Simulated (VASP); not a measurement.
# Ti5Si2S (I4/mmm) in VASP: further runs, part 2 of 2

VASP 6.6.1. The steps go on from the part before.

**3. Relaxation of cell and atoms, PBE, collinear spin**

This run uses another cell than the first one, of 18.12 Å³/atom.

Input file INCAR:

```
SYSTEM = Ti5Si2S
  PREC = Accurate
  ENCUT = 600
  EDIFF = 1E-6
  ISMEAR = 0
  SIGMA = 0.15
  LREAL = .FALSE.
  LASPH = .TRUE.
  NELM = 150
  ALGO = Normal
  ISIF = 3
  LWAVE = .FALSE.
  LCHARG = .FALSE.
  ISPIN = 2
  MAGMOM = 1 1 1 1 1 0 0 0
  LORBIT = 11
  LMAXMIX = 4
  GGA = PE
  IBRION = 2
  NSW = 36
  EDIFFG = -0.08
```

Input file KPOINTS:

```
regular mesh
0
G
  3 3 3
  0 0 0
```

Input file POSCAR:

```
Ti5Si2S
1.0
   -3.5332222500      3.5332222500      2.9022530800
    3.5332222500     -3.5332222500      2.9022530800
    3.5332222500      3.5332222500     -2.9022530800
Ti Si S
5 2 1
Direct
    0.2469537000      0.2469537000      0.4939074100
    0.7530463000      0.7530463000      0.5060925900
    0.2469537000      0.7530463000      0.0000000000
    0.7530463000      0.2469537000      0.0000000000
    0.5000000000      0.5000000000      0.0000000000
    0.5000000000      0.0000000000      0.5000000000
    0.0000000000      0.5000000000      0.5000000000
    0.0000000000      0.0000000000      0.0000000000
```

Potentials or basis: VASP PAW PBE potentials, release 64 (Ti_sv, Si, S).

On the command line:

```
> cat potpaw_PBE.64/Ti_sv/POTCAR potpaw_PBE.64/Si/POTCAR potpaw_PBE.64/S/POTCAR > POTCAR
> mpirun -np 1 vasp_std > vasp.out
```

OUTCAR:

```text
SYSTEM = Ti5Si2S
   PREC = Accurate
   ENCUT = 600
   EDIFF = 1E-6
   ISMEAR = 0
   LREAL = .FALSE.
   LASPH = .TRUE.
   NELM = 150
   ISIF = 3
   ISPIN = 2
   LORBIT = 11
   GGA = PE
   IBRION = 2
   NSW = 36
   EDIFFG = -0.08

 ion  position               nearest neighbor table
   1  0.247  0.247  0.494-   8 2.47   7 2.50   6 2.50   5 2.53   2 2.90   2 2.90
   2  0.753  0.753  0.506-   8 2.47   7 2.50   6 2.50   5 2.53   1 2.90   1 2.90
   3  0.247  0.753  0.000-   8 2.47   6 2.50   7 2.50   5 2.53   4 2.90   4 2.90
   4  0.753  0.247  0.000-   8 2.47   7 2.50   6 2.50   5 2.53   3 2.90   3 2.90
   5  0.500  0.500  0.000-   2 2.53   1 2.53   4 2.53   3 2.53
   6  0.500  0.000  0.500-   1 2.50   2 2.50   4 2.50   3 2.50   7 2.90   7 2.90
   7  0.000  0.500  0.500-   1 2.50   2 2.50   3 2.50   4 2.50   6 2.90   6 2.90
   8  0.000  0.000  0.000-   3 2.47   4 2.47   1 2.47   2 2.47

  LATTYP: Found a body centered tetragonal cell.
 ALAT       =     7.0664445000
 C/A-ratio  =     0.8214182054

  Lattice vectors:

 A1 = (  -3.5332222500,   3.5332222500,   2.9022530800)
 A2 = (   3.5332222500,  -3.5332222500,   2.9022530800)
 A3 = (   3.5332222500,   3.5332222500,  -2.9022530800)

Analysis of symmetry for initial positions (statically):
=====================================================================
 Subroutine PRICEL returns:
 Original cell was already a primitive cell.

 Routine SETGRP: Setting up the symmetry group for a
 body centered tetragonal supercell.

 Subroutine GETGRP returns: Found 16 space group operations
 (whereof 16 operations were pure point group operations)
 out of a pool of 16 trial point group operations.

The static configuration has the point symmetry D_4h.

Analysis of symmetry for dynamics (positions and initial velocities):
=====================================================================
 Subroutine PRICEL returns:
 Original cell was already a primitive cell.

 Routine SETGRP: Setting up the symmetry group for a
 body centered tetragonal supercell.

 Subroutine GETGRP returns: Found 16 space group operations
 (whereof 16 operations were pure point group operations)
 out of a pool of 16 trial point group operations.

The dynamic configuration has the point symmetry D_4h.

Analysis of structural, dynamic, and magnetic symmetry:
=====================================================================
 Subroutine PRICEL returns:
 Original cell was already a primitive cell.

 Routine SETGRP: Setting up the symmetry group for a
 body centered tetragonal supercell.

 Subroutine GETGRP returns: Found 16 space group operations
 (whereof 16 operations were pure point group operations)
 out of a pool of 16 trial point group operations.

The overall configuration has the point symmetry D_4h.

 Subroutine INISYM returns: Found 16 space group operations
 (whereof 16 operations are pure point group operations),
 and found     1 'primitive' translations

----------------------------------------------------------------------------------------

                                     Primitive cell

  volume of cell :     144.9230

  direct lattice vectors                    reciprocal lattice vectors
    -3.533222250  3.533222250  2.902253080     0.000000000  0.141513883  0.172279945
     3.533222250 -3.533222250  2.902253080     0.141513883  0.000000000  0.172279945
     3.533222250  3.533222250 -2.902253080     0.141513883  0.141513883  0.000000000

  length of vectors
     5.778441994  5.778441994  5.778441994     0.222949677  0.222949677  0.200130853

  position of ions in fractional coordinates (direct lattice)
     0.246953700  0.246953700  0.493907410
[... 70 lines left out ...]
   NELM   =    150;   NELMIN=  2; NELMDL= -5     # of ELM steps
   EDIFF  = 0.1E-05   stopping-criterion for ELM
   LREAL  =      F    real-space projection
   EDIFFG = -.8E-01   stopping-criterion for IOM
   NSW    =     36    number of steps for IOM
   IBRION =      2    ionic relax: 0-MD 1-quasi-New 2-CG
   NFREE  =      1    steps in history (QN), initial steepest desc. (CG)
   ISIF   =      3    stress and relaxation
   ISYM   =      2    0-nonsym 1-usesym 2-fastsym
   POTIM  = 0.5000    time-step for ionic-motion
   TEBEG  =    0.0;   TEEND  =   0.0 temperature during run
   PSTRESS=    0.0 pullay stress
   NELECT =      74.0000    total number of electrons
   NUPDOWN=      -1.0000    fix difference up-down
   EMIN   =  10.00;   EMAX   =-10.00  energy-range for DOS
   EFERMI =   0.00;   METHOD = LEGACY
   ISMEAR =     0;   SIGMA  =   0.15  broadening in eV -4-tet -1-fermi 0-gaus
   EFERMI_NEDOS =   21; number of points for ismear=-14 and -15
   IALGO  =     38    algorithm
   IMIX   =      4    mixing-type and parameters
     AMIX     =   0.40;   BMIX     =  1.00
     AMIX_MAG =   1.60;   BMIX_MAG =  1.00
  volume/ion in A,a.u.               =      18.12       122.25
  Fermi-wavevector in a.u.,A,eV,Ry     =   1.308498  2.472702 23.295441  1.712167
  Thomas-Fermi vector in A             =   2.439161
   LORBIT       =     11    0 simple, 1 ext, 2 COOP (PROOUT), +10 PAW based schemes
   GGA     = PE    functional components
   LHFCALC =     F    Hartree Fock is set to
   AEXX    =    0.0000 exact exchange contribution
   IVDW    =     0    specifies the selected vdW correction
   LEPSILON=     F    determine dielectric tensor
   LRPA    =     F    only Hartree local field effects (RPA)
 conjugate gradient relaxation of ions
 spin polarized calculation
 Gauss-broadening in eV      SIGMA  =   0.15
  energy-cutoff  :      600.00
  volume of cell :      144.92
 maximum number of plane-waves:      4861
 NGX is ok and might be reduce to    48

--------------------------------------- Ionic step        1  -------------------------------------------

 number of electron      74.0000000 magnetization       0.4119294

 Free energy of the ion-electron system (eV)
  ---------------------------------------------------
  ext. energy  EPLUGINS =         0.00000000
  ---------------------------------------------------
  free energy    TOTEN  =       -53.12825719 eV

  energy without entropy =      -53.00798504  energy(sigma->0) =      -53.06812112

------------------------ aborting loop because EDIFF is reached ----------------------------------------

  FORCE on cell =-STRESS in cart. coord.  units (eV):
  Direction    XX          YY          ZZ          XY          YZ          ZX
  --------------------------------------------------------------------------------------
  -------------------------------------------------------------------------------------
  Total        3.8531407      3.8531407     -8.2012973      0.0000000      0.0000000     -0.0000000
  in kB       42.5979076     42.5979076    -90.6684006      0.0000000      0.0000000     -0.0000000
  external PRESSURE =      -1.8241951 kB  Pullay stress =       0.0000000 kB
[... 201 lines left out ...]
 number of electron      74.0000003 magnetization       0.0000078

 number of electron      74.0000003 magnetization      -0.0000064

 Free energy of the ion-electron system (eV)
  ---------------------------------------------------
  ext. energy  EPLUGINS =         0.00000000
  ---------------------------------------------------
  free energy    TOTEN  =       -54.81060072 eV

  energy without entropy =      -54.69603077  energy(sigma->0) =      -54.75331575

 E-fermi :   8.0520     XC(G=0): -11.0227

 val. band max:        8.0394498240   @ k =   0.3333   0.3333   0.0000
 cond. band min:       8.0692664014   @ k =  -0.3333   0.3333   0.3333
 fundamental gap:      0.0298165774
 Fermi energy:         8.0520009715

 spin component 1

 k-point     1 :       0.0000    0.0000    0.0000
  band No.  band energies     occupation
      1     -48.8166      1.00000
      2     -48.7114      1.00000
      3     -48.7099      1.00000
      4     -48.6143      1.00000
      5     -48.6143      1.00000
      6     -25.2796      1.00000
[... 289 lines left out ...]
     46       9.6850      0.00000
     47       9.9517      0.00000
 Fermi energy:         8.0520009715

 spin component 2

 k-point     1 :       0.0000    0.0000    0.0000
  band No.  band energies     occupation
      1     -48.8167      1.00000
      2     -48.7114      1.00000
      3     -48.7099      1.00000
      4     -48.6143      1.00000
      5     -48.6143      1.00000
      6     -25.2796      1.00000
[... 324 lines left out ...]
  FREE ENERGIE OF THE ION-ELECTRON SYSTEM (eV)
  ---------------------------------------------------
  free  energy   TOTEN  =       -54.8106007192 eV

  energy  without entropy=      -54.6960307722  energy(sigma->0) =      -54.75331575

 reached required accuracy - stopping structural energy minimisation

 total charge

# of ion       s       p       d       tot
------------------------------------------
    1        2.209   6.107   2.023  10.339
    2        2.209   6.107   2.023  10.339
    3        2.209   6.107   2.023  10.339
    4        2.209   6.107   2.023  10.339
    5        2.188   6.050   1.955  10.194
    6        0.822   0.831   0.000   1.653
    7        0.822   0.831   0.000   1.653
    8        1.329   2.484   0.000   3.813
--------------------------------------------------
tot         13.996  34.625  10.047  58.668

 magnetization (x)

# of ion       s       p       d       tot
------------------------------------------
    1       -0.000  -0.000  -0.000  -0.000
    2       -0.000  -0.000  -0.000  -0.000
    3       -0.000  -0.000  -0.000  -0.000
    4       -0.000  -0.000  -0.000  -0.000
    5        0.000  -0.000  -0.000  -0.000
    6        0.000   0.000   0.000   0.000
    7        0.000   0.000   0.000   0.000
    8        0.000   0.000   0.000   0.000
--------------------------------------------------
tot         -0.000   0.000  -0.000  -0.000
```

Run time: 7.9 min. Hardware: 1 thread of Intel Xeon 6975P-C (Granite Rapids), shared host; peak memory 0.45 GiB.

Results:

* Free energy: -54.8106 eV
* Relaxed volume: 17.34 Å³/atom
* Relaxed cell: a = 5.771 Å, b = 5.771 Å, c = 5.771 Å, α = 101.96°, β = 101.96°, γ = 125.83°
* Space group after relaxing (to 0.1 Å): I4/mmm (No. 139)
* Energy gained by relaxing: 210.3 meV/atom
* Ionic steps: 6
* Pressure after relaxing: -0.1 GPa
* Largest force after relaxing: 0.032 eV/Å
* Band gap on the k mesh: zero (filled and empty bands overlap)
* Net moment: 0.00 μB per cell
* Valence electrons inside the program's atomic spheres: Ti 10.34, 10.19 (each value once); Si 1.65; S 3.81

Forces in eV/Å, atoms in the order of the input:
```
Ti   0.022  0.022  0.000
Ti  -0.022 -0.022  0.000
Ti  -0.022  0.022  0.000
Ti   0.022 -0.022  0.000
Ti   0.000  0.000  0.000
Si   0.000  0.000  0.000
Si   0.000  0.000  0.000
S    0.000  0.000  0.000
```

Step by step:
```csv
step,energy change (eV),largest force (eV/Å),pressure (GPa),volume (Å³)
1,0.0000,2.5204,-0.18,144.92
2,-1.3244,1.1736,-2.96,144.23
3,-1.6123,0.3416,-3.43,143.55
4,-1.6251,0.1988,-3.40,143.38
5,-1.6297,0.2906,3.50,134.47
6,-1.6823,0.0318,-0.07,138.72
```

Final structure:
```
Ti Si S
1.0
    -3.63305    3.63305    2.62748
     3.63305   -3.63305    2.62748
     3.63305    3.63305   -2.62748
Ti Si S
5 2 1
Cartesian
  1.6340 1.6340 0.0000
  1.9991 1.9991 2.6275
  1.9991 -1.9991 2.6275
  -1.9991 1.9991 2.6275
  0.0000 0.0000 2.6275
  3.6331 0.0000 2.6275
  3.6331 0.0000 0.0000
  3.6331 -3.6331 2.6275
```

Levels at points of the mesh, in eV from the Fermi level:
Spin up:
```tsv
k point	band 34	band 35	band 36	band 37	band 38	band 39	band 40	band 41
(0.00, 0.00, 0.00)	-1.35	-0.40	-0.40	-0.36	-0.22	0.38	0.52	1.12
```
Spin down:
```csv
k point,band 34,band 35,band 36,band 37,band 38,band 39,band 40,band 41
"(0.00, 0.00, 0.00)",-1.35,-0.40,-0.40,-0.36,-0.22,0.38,0.52,1.12
```

Caveat: the k points lie up to 0.49 Å⁻¹ apart in the final cell, too coarse for converged energies and pressures of a metal.

The gap in the log of VASP goes by the Fermi energy; the results here count the filled bands.